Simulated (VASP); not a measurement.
# Co: single point with LDA

The system is Co.

```
CELL_PARAMETERS angstrom
0.00000 2.28051 2.28051
2.28051 0.00000 2.28051
2.28051 2.28051 0.00000
ATOMIC_POSITIONS crystal
Co 0.00000 0.00000 0.00000
Co 0.50000 0.50000 0.50000
```

This isn't the form of Co at room conditions, which is hcp.

```
Program                : VASP 6.6.1
Task                   : single point
Functional             : LDA
Potentials or basis    : VASP PAW LDA potentials, release 64 (Co_sv)
Cutoff                 : 690 eV
k mesh                 : 14 × 14 × 14
Occupations            : fermi-dirac, width 0.05 eV
Spin                   : collinear spin, ferromagnetic start
Starting moments       : [-1.459, -1.459] μB
Dipole correction      : no
Further INCAR settings : ALGO = Normal; EDIFF = 1e-06; NBANDS = 28
```

| Item | Value |
| --- | --- |
| Pressure | -7.2 GPa |
| Net moment | -3.10 μB per cell |
| Site moments | Co -1.53 μB |
| Valence electrons inside the program's atomic spheres | Co 15.14 |

Levels at points of the mesh, in eV from the Fermi level:
Spin up:
| k point | band 12 | band 13 | band 14 | band 15 | band 16 | band 17 | band 18 | band 19 |
| --- | --- | --- | --- | --- | --- | --- | --- | --- |
| (0.00, 0.00, 0.00) | -2.86 | -2.86 | -2.86 | 1.15 | 1.15 | 1.15 | 2.01 | 2.01 |
| (0.50, 0.00, 0.00) | -1.50 | -1.50 | -1.50 | -0.36 | -0.36 | -0.36 | -0.36 | 1.02 |
| (0.50, 0.50, 0.00) | -2.29 | -1.25 | -0.27 | -0.27 | 0.03 | 0.03 | 1.27 | 1.93 |
Spin down:
| k point | band 16 | band 17 | band 18 | band 19 | band 20 | band 21 | band 22 | band 23 |
| --- | --- | --- | --- | --- | --- | --- | --- | --- |
| (0.00, 0.00, 0.00) | -0.57 | -0.57 | 0.58 | 0.58 | 12.30 | 12.30 | 12.30 | 13.38 |
| (0.50, 0.00, 0.00) | -1.85 | -1.85 | -1.85 | -0.16 | -0.16 | 13.32 | 13.32 | 13.32 |
| (0.50, 0.50, 0.00) | -1.59 | -1.45 | -0.45 | 0.51 | 4.18 | 5.18 | 5.18 | 11.58 |

It took 2.8 min on 1 thread of Intel(R) Xeon(R) Platinum 8375C CPU @ 2.90GHz (Ice Lake), with other jobs on the host, peak memory 0.25 GiB.

Caveat: the cell stands under tension.
